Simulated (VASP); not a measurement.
# GaN (Cm) in VASP: a series of runs

The runs below take GaN through single point, with r2SCAN.

Everything below comes from runs of VASP 6.6.1. Logs are shortened: lines on timing, memory, paths and dates and some standing lists are left out, and cuts for length are marked.

## (1) The cell of the first run

The structure is monoclinic, space group Cm (No. 8). The conventional cell has a = 5.520 Å, b = 3.187 Å, c = 15.619 Å, α = 90.00°, β = 91.69°, γ = 90.00°. Ga (site symmetry m) has 4 N at 1.95 to 2.01 Å within 2.6 Å. Ga (site symmetry m) has 4 N at 1.95 Å within 2.6 Å. Ga (site symmetry m) has 4 N at 1.95 Å within 2.6 Å. Within 2.6 Å of Ga (site symmetry m) lie 4 N at 1.95 Å. Ga (site symmetry m) has 4 N at 1.95 Å within 2.6 Å. Within 2.6 Å of Ga (site symmetry m) lie 4 N at 1.95 Å. Within 2.6 Å of N (site symmetry m) lie 4 Ga at 1.95 Å. N (site symmetry m) has 4 Ga at 1.95 Å within 2.6 Å.

## (2) Single point, r2SCAN

Input file POSCAR:

```
GaN
1.0
    2.2535006075     -2.2535006075      0.0000000000
    2.2535006075      0.0000000000     -2.2535006075
   13.1455704438      6.9482184231      6.9482184231
Ga N
6 6
Direct
    0.6094034733      0.6094034733      0.0624666667
   -0.8211798600     -0.8211798600      0.8958000000
    0.1232868067      0.1232868067      0.2291333333
    0.1510534733      0.1510534733      0.5624666667
   -0.3628298600     -0.3628298600      0.3958000000
   -0.3350631933     -0.3350631933      0.7291333333
    0.2656409733      0.2656409733      0.4374666667
    0.7517576400      0.7517576400      0.2708000000
   -0.2204756933     -0.2204756933      0.6041333333
   -0.1927090267     -0.1927090267      0.9374666667
   -0.7065923600     -0.7065923600      0.7708000000
    0.2378743067      0.2378743067      0.1041333333
```

Input file INCAR.step1:

```
SYSTEM = GaN
PREC = Accurate
ENCUT = 520
ISMEAR = 0
SIGMA = 0.05
LREAL = .False.
LASPH = .True.
NELM = 100
NBANDS = 66
GGA = PE
ALGO = Normal
EDIFF = 1E-4
LWAVE = .True.
LCHARG = .False.
```

Input file INCAR.step2:

```
SYSTEM = GaN
PREC = Accurate
ENCUT = 520
EDIFF = 1E-6
ISMEAR = 0
SIGMA = 0.05
LREAL = .False.
LASPH = .True.
NELM = 100
ALGO = Normal
ISIF = 2
LWAVE = .False.
LCHARG = .True.
METAGGA = R2SCAN
LMIXTAU = .True.
LELF = .True.
LVHAR = .True.
NBANDS = 66
ISTART = 1
```

Input file KPOINTS:

```
Automatic mesh
0
Gamma
  10 10 2
  0 0 0
```

Potentials or basis: VASP PAW PBE potentials, release 64 (Ga_d, N).

On the command line:

```bash
$ cat potpaw_PBE.64/Ga_d/POTCAR potpaw_PBE.64/N/POTCAR > POTCAR
$ cp INCAR.step1 INCAR
$ mpirun -np 1 vasp_std > vasp.out
$ cp INCAR.step2 INCAR
$ mpirun -np 1 vasp_std > vasp.out
```

OUTCAR:

```text
SYSTEM = GaN
   PREC = Accurate
   ENCUT = 520
   EDIFF = 1E-6
   ISMEAR = 0
   LREAL = .False.
   LASPH = .True.
   NELM = 100
   ISIF = 2
   METAGGA = R2SCAN
   ISTART = 1

 ion  position               nearest neighbor table
   1  0.609  0.609  0.062-  12 1.95  12 1.95  12 1.95  10 2.01
   2  0.179  0.179  0.896-  11 1.95  10 1.95  10 1.95  10 1.95
   3  0.123  0.123  0.229-  12 1.95   8 1.95   8 1.95   8 1.95
   4  0.151  0.151  0.562-   9 1.95   9 1.95   9 1.95   7 1.95
   5  0.637  0.637  0.396-   8 1.95   7 1.95   7 1.95   7 1.95
   6  0.665  0.665  0.729-   9 1.95  11 1.95  11 1.95  11 1.95
   7  0.266  0.266  0.437-   4 1.95   5 1.95   5 1.95   5 1.95
   8  0.752  0.752  0.271-   5 1.95   3 1.95   3 1.95   3 1.95
   9  0.780  0.780  0.604-   4 1.95   4 1.95   4 1.95   6 1.95
  10  0.807  0.807  0.937-   2 1.95   2 1.95   2 1.95   1 2.01
  11  0.293  0.293  0.771-   2 1.95   6 1.95   6 1.95   6 1.95
  12  0.238  0.238  0.104-   1 1.95   1 1.95   1 1.95   3 1.95

  LATTYP: Found a base centered monoclinic cell.
 ALAT       =     5.5199266234
 B/A-ratio  =     0.5773502692
 C/A-ratio  =     2.8296534929
 COS(beta)  =    -0.0294382334

  Lattice vectors:

 A1 = (   2.2535006075,  -2.2535006075,   0.0000000000)
 A2 = (   2.2535006075,   0.0000000000,  -2.2535006075)
 A3 = (   8.6385692288,   9.2017190306,   9.2017190306)

Analysis of symmetry for initial positions (statically):
=====================================================================
 Subroutine PRICEL returns:
 Original cell was already a primitive cell.

 Routine SETGRP: Setting up the symmetry group for a
 base centered monoclinic supercell.

 Subroutine GETGRP returns: Found  2 space group operations
 (whereof  2 operations were pure point group operations)
 out of a pool of  4 trial point group operations.

The static configuration has the point symmetry C_1h.

Analysis of symmetry for dynamics (positions and initial velocities):
=====================================================================
 Subroutine PRICEL returns:
 Original cell was already a primitive cell.

 Routine SETGRP: Setting up the symmetry group for a
 base centered monoclinic supercell.

 Subroutine GETGRP returns: Found  2 space group operations
 (whereof  2 operations were pure point group operations)
 out of a pool of  4 trial point group operations.

The dynamic configuration has the point symmetry C_1h.

 Subroutine INISYM returns: Found  2 space group operations
 (whereof  2 operations are pure point group operations),
 and found     1 'primitive' translations

----------------------------------------------------------------------------------------

                                     Primitive cell

  volume of cell :     137.3265

  direct lattice vectors                    reciprocal lattice vectors
     2.253500607 -2.253500607  0.000000000     0.114018903 -0.329735138  0.114018903
     2.253500607  0.000000000 -2.253500607     0.114018903  0.114018903 -0.329735138
    13.145570444  6.948218423  6.948218423     0.036979503  0.036979503  0.036979503

  length of vectors
     3.186931122  3.186931122 16.412236313     0.367050244  0.367050244  0.064050379

  position of ions in fractional coordinates (direct lattice)
     0.609403473  0.609403473  0.062466667
     0.178820140  0.178820140  0.895800000
     0.123286807  0.123286807  0.229133333
     0.151053473  0.151053473  0.562466667
     0.637170140  0.637170140  0.395800000
     0.664936807  0.664936807  0.729133333
     0.265640973  0.265640973  0.437466667
     0.751757640  0.751757640  0.270800000
     0.779524307  0.779524307  0.604133333
     0.807290973  0.807290973  0.937466667
     0.293407640  0.293407640  0.770800000
     0.237874307  0.237874307  0.104133333

  ion indices of the primitive-cell ions
   primitive index   ion index
                 1           1
                 2           2
                 3           3
                 4           4
                 5           5
                 6           6
                 7           7
                 8           8
                 9           9
                10          10
                11          11
                12          12

----------------------------------------------------------------------------------------

 KPOINTS: Automatic mesh

Automatic generation of k-mesh.
 Grid dimensions read from file:
 generate k-points for:   10   10    2

 Generating k-lattice:

  Cartesian coordinates                     Fractional coordinates (reciprocal lattice)
     0.011401890 -0.032973514  0.011401890     0.100000000  0.000000000  0.000000000
     0.011401890  0.011401890 -0.032973514     0.000000000  0.100000000  0.000000000
     0.018489752  0.018489752  0.018489752     0.000000000  0.000000000  0.500000000

  Length of vectors
     0.036705024  0.036705024  0.032025189

  Shift w.r.t. Gamma in fractional coordinates (k-lattice)
     0.000000000  0.000000000  0.000000000

 Subroutine IBZKPT returns following result:
 ===========================================

 Found     62 irreducible k-points:

 Following reciprocal coordinates:
            Coordinates               Weight
  0.000000  0.000000  0.000000      1.000000
  0.100000  0.000000 -0.000000      4.000000
  0.200000  0.000000 -0.000000      4.000000
  0.300000  0.000000  0.000000      4.000000
  0.400000  0.000000 -0.000000      4.000000
  0.500000  0.000000  0.000000      2.000000
[... 16 lines left out ...]
  0.300000  0.300000  0.000000      2.000000
  0.400000  0.300000 -0.000000      4.000000
 [... further k-points ...]
   k-points           NKPTS =     62   k-points in BZ     NKDIM =     62   number of bands    NBANDS=     66
   number of dos      NEDOS =    301   number of ions     NIONS =     12
   total plane-waves  NPLWV =  72576
   dimension x,y,z NGX =    24 NGY =   24 NGZ =  126
   dimension x,y,z NGXF=    48 NGYF=   48 NGZF=  252
   ions per type =               6   6
   NGX,Y,Z   is equivalent  to a cutoff of  12.52, 12.52, 12.76 a.u.
   NGXF,Y,Z  is equivalent  to a cutoff of  25.04, 25.04, 25.53 a.u.
 SYSTEM =  GaN
   PREC   = accura    normal or accurate (medium, high low for compatibility)
   ISTART =      1    job   : 0-new  1-cont  2-samecut
   ICHARG =      0    charge: 1-file 2-atom 10-const
   ISPIN  =      1    spin polarized calculation?
   LNONCOLLINEAR =      F non collinear calculations
   LSORBIT =      F    spin-orbit coupling
   LASPH  =      T    aspherical Exc in radial PAW
   ENCUT  =  520.0 eV  38.22 Ry    6.18 a.u.   5.93  5.93 30.52*2*pi/ulx,y,z
   NELM   =    100;   NELMIN=  2; NELMDL=  0     # of ELM steps
   EDIFF  = 0.1E-05   stopping-criterion for ELM
   LREAL  =      F    real-space projection
   EDIFFG = 0.1E-04   stopping-criterion for IOM
   NSW    =      0    number of steps for IOM
   IBRION =     -1    ionic relax: 0-MD 1-quasi-New 2-CG
   NFREE  =      0    steps in history (QN), initial steepest desc. (CG)
   ISIF   =      2    stress and relaxation
   ISYM   =      2    0-nonsym 1-usesym 2-fastsym
   POTIM  = 0.5000    time-step for ionic-motion
   TEBEG  =    0.0;   TEEND  =   0.0 temperature during run
   PSTRESS=    0.0 pullay stress
   NELECT =     108.0000    total number of electrons
   NUPDOWN=      -1.0000    fix difference up-down
   EMIN   =  10.00;   EMAX   =-10.00  energy-range for DOS
   EFERMI =   0.00;   METHOD = LEGACY
   ISMEAR =     0;   SIGMA  =   0.05  broadening in eV -4-tet -1-fermi 0-gaus
   EFERMI_NEDOS =   21; number of points for ismear=-14 and -15
   IALGO  =     38    algorithm
   IMIX   =      4    mixing-type and parameters
     AMIX     =   0.40;   BMIX     =  1.00
     AMIX_MAG =   1.60;   BMIX_MAG =  1.00
  volume/ion in A,a.u.               =      11.44        77.23
  Fermi-wavevector in a.u.,A,eV,Ry     =   1.511117  2.855596 31.068543  2.283473
  Thomas-Fermi vector in A             =   2.621216
   LORBIT       =      0    0 simple, 1 ext, 2 COOP (PROOUT), +10 PAW based schemes
   METAGGA = R2SCAN    functional components
   LHFCALC =     F    Hartree Fock is set to
   AEXX    =    0.0000 exact exchange contribution
   IVDW    =     0    specifies the selected vdW correction
   LEPSILON=     F    determine dielectric tensor
   LRPA    =     F    only Hartree local field effects (RPA)
 non-spin polarized calculation
 Gauss-broadening in eV      SIGMA  =   0.05
  energy-cutoff  :      520.00
  volume of cell :      137.33
 maximum number of plane-waves:      3728
   NGX = 11   NGY = 11   NGZ = 61

 number of electron     108.0000004 magnetization

 Free energy of the ion-electron system (eV)
  ---------------------------------------------------
  ext. energy  EPLUGINS =         0.00000000
  ---------------------------------------------------
  free energy    TOTEN  =      -131.20231712 eV

  energy without entropy =     -131.20231712  energy(sigma->0) =     -131.20231712

 E-fermi :   5.3767     XC(G=0): -12.6387

 val. band max:        5.0900432489   @ k =   0.0000   0.0000   0.0000
 cond. band min:       7.1023249180   @ k =   0.0000   0.0000   0.0000
 fundamental gap:      2.0122816691
 Fermi energy:         5.3766624688

 k-point     1 :       0.0000    0.0000    0.0000
  band No.  band energies     occupation
      1     -11.7127      2.00000
      2     -11.4375      2.00000
      3     -11.3944      2.00000
      4     -10.9303      2.00000
      5     -10.8825      2.00000
      6     -10.7002      2.00000
[... 58 lines left out ...]
     65      14.9737      0.00000
     66      15.6311      0.00000

 k-point     2 :       0.1000    0.0000   -0.0000
  band No.  band energies     occupation
      1     -11.6117      2.00000
      2     -11.3821      2.00000
      3     -11.2817      2.00000
      4     -10.9042      2.00000
      5     -10.8223      2.00000
      6     -10.6709      2.00000
[... 58 lines left out ...]
     65      14.7966      0.00000
     66      15.3287      0.00000

 k-point     3 :       0.2000    0.0000   -0.0000
  band No.  band energies     occupation
      1     -11.3467      2.00000
      2     -11.2003      2.00000
      3     -11.0362      2.00000
      4     -10.8228      2.00000
      5     -10.7016      2.00000
      6     -10.6015      2.00000
[... 1438 lines left out ...]
     65      13.6322      0.00000
     66      14.3370      0.00000

 k-point    24 :       0.4000    0.3000   -0.0000
  band No.  band energies     occupation
      1     -10.8829      2.00000
      2     -10.8228      2.00000
      3     -10.6978      2.00000
      4     -10.6583      2.00000
      5     -10.5635      2.00000
      6     -10.4940      2.00000
[... 58 lines left out ...]
     65      13.6838      0.00000
     66      14.0964      0.00000

 [... further k-points ...]
[... 5 lines left out ...]
  --------------------------------------------------------------------------------------
  -------------------------------------------------------------------------------------
  Total        0.6409890     -0.9272762     -0.9272762      0.7484034     -1.5624510      0.7484319
  in kB        7.4783682    -10.8184586    -10.8184586      8.7315642    -18.2289943      8.7318961
  external PRESSURE =      -4.7195164 kB  Pullay stress =       0.0000000 kB

 VOLUME and BASIS-vectors are now :
 -----------------------------------------------------------------------------
  energy-cutoff  :      520.00
  volume of cell :      137.33
      direct lattice vectors                 reciprocal lattice vectors
     2.253500607 -2.253500607  0.000000000     0.114018903 -0.329735138  0.114018903
     2.253500607  0.000000000 -2.253500607     0.114018903  0.114018903 -0.329735138
    13.145570444  6.948218423  6.948218423     0.036979503  0.036979503  0.036979503

 POSITION                                       TOTAL-FORCE (eV/Angst)
 -----------------------------------------------------------------------------------
      3.56774     -0.93926     -0.93926         0.308388     -0.416476     -0.416476
     12.58174      5.82124      5.82124         0.001296     -0.051659     -0.051659
      3.56774      1.31424      1.31424         0.044522      0.006997      0.006997
      8.07474      3.56774      3.56774         0.014276      0.020469      0.020469
      8.07474      1.31424      1.31424         0.021491      0.020722      0.020722
     12.58174      3.56774      3.56774         0.030608      0.005320      0.005320
      6.94799      2.44099      2.44099        -0.016774     -0.020453     -0.020453
      6.94799      0.18749      0.18749         0.000477     -0.023920     -0.023920
     11.45499      2.44099      2.44099        -0.025060     -0.015196     -0.015196
     15.96200      4.69449      4.69449        -0.400923      0.503933      0.503933
     11.45499      4.69449      4.69449        -0.078318      0.002349      0.002349
      2.44099      0.18749      0.18749         0.100017     -0.032086     -0.032086
 -----------------------------------------------------------------------------------
    total drift:                               -0.013243     -0.009289     -0.009289

  FREE ENERGIE OF THE ION-ELECTRON SYSTEM (eV)
  ---------------------------------------------------
  free  energy   TOTEN  =      -131.2023171243 eV

  energy  without entropy=     -131.2023171243  energy(sigma->0) =     -131.20231712
```

Run time: 55 min. Hardware: 1 thread of AMD EPYC 7R43 (Zen 3), shared host; peak memory 0.5 GiB.

What came out:

```yaml
Free_energy: -131.2023 eV
Pressure: -0.5 GPa
Largest_force: 0.818 eV/Å
Band_gap_on_the_k_mesh: 2.01 eV
```

Forces on the atoms (eV/Å):
```
Ga   0.308 -0.416 -0.416
Ga   0.001 -0.052 -0.052
Ga   0.045  0.007  0.007
Ga   0.014  0.020  0.020
Ga   0.021  0.021  0.021
Ga   0.031  0.005  0.005
N   -0.017 -0.020 -0.020
N    0.000 -0.024 -0.024
N   -0.025 -0.015 -0.015
N   -0.401  0.504  0.504
N   -0.078  0.002  0.002
N    0.100 -0.032 -0.032
```

Levels at points of the mesh, in eV from the valence-band top:
| k point | band 52 | band 53 | band 54 | band 55 | band 56 | band 57 |
| --- | --- | --- | --- | --- | --- | --- |
| (0.00, 0.00, 0.00) | -0.12 | -0.04 | 0.00 | 2.01 | 3.64 | 3.69 |
| (0.50, 0.00, 0.00) | -1.49 | -1.21 | -1.15 | 4.06 | 4.12 | 5.19 |
| (0.50, 0.50, 0.00) | -1.55 | -1.06 | -0.92 | 3.56 | 4.80 | 4.84 |
| (0.00, 0.00, 0.50) | -0.16 | -0.12 | -0.09 | 2.63 | 2.71 | 4.43 |
| (0.50, 0.00, 0.50) | -1.55 | -1.17 | -0.98 | 3.74 | 4.86 | 4.90 |
| (0.50, 0.50, 0.50) | -1.23 | -1.22 | -1.17 | 3.85 | 4.05 | 5.52 |

Caveat: the PAW data sets were made with another functional, which shifts forces and pressure a little.

(Part 1 of 4 ends here.)
